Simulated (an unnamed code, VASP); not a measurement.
**One calculation of Ge2F3, two programs**

```xyz
5
Lattice="4.5707 0.0000 0.0000 -2.2853 3.9583 0.0000 0.0000 0.0000 4.2184" Properties=species:S:1:pos:R:3 pbc="T T T"
Ge    0.0000    0.0000    3.2243
Ge    0.0000    0.0000    0.9941
F     2.2853    0.0000    0.0000
F    -1.1427    1.9792    0.0000
F     1.1427    1.9792    0.0000
```

Alike in both runs: task relaxation of cell and atoms; functional PBE; k mesh 6 × 6 × 4; occupations gaussian, width 0.1 eV; no spin polarisation.

```csv
,VASP,unnamed code
version,VASP 6.6.1,unnamed code
potentials or method,"VASP PAW PBE potentials, release 64 (Ge_d, F)","scalar-relativistic, plane waves, PAW"
plane-wave cutoff (eV),600,420
valence electrons in the cell,49,49
```

VASP gave:

* gap on the k mesh at the Fermi level, each at its own relaxed structure (eV): none
* relaxed volume (Å³/atom): 19.64
* relaxed length of the cell vector where the two differ most in proportion (Å): 5.301

Question: Estimate the unnamed code's values.

Answer: gap on the k mesh at the Fermi level, each at its own relaxed structure (eV): none; relaxed volume (Å³/atom): 20.68; relaxed length of the cell vector where the two differ most in proportion (Å): 5.564.

A gap of «none» marks a metal or a gap that the smearing closes. One of these differences is far larger than is usual between the two programs; its cause wasn't traced.

The k mesh is coarse, so the values compare programs but aren't converged. Noted on VASP's run: the volume moved by over 15 %.

Time and hardware:

|  | VASP | unnamed code |
| --- | --- | --- |
| wall time | not given | 67 s |
| run on | 1 core | 1 thread |
| processor | AMD EPYC 9R45 (Zen 5) | Arm Neoverse V1 |
| launch command | `mpirun -np 1 vasp_std > vasp.out` | `dft run input.yaml --threads 1 --pin off --max-ram 2560MiB --backend cpu --events-out ev --progress --plain --runs-dir out` |

Each run was timed once on a shared host, so it is rough. The unnamed code's time covers its whole relaxation, of 16 steps. The unnamed code was a development build. These times show the scale of the cost.
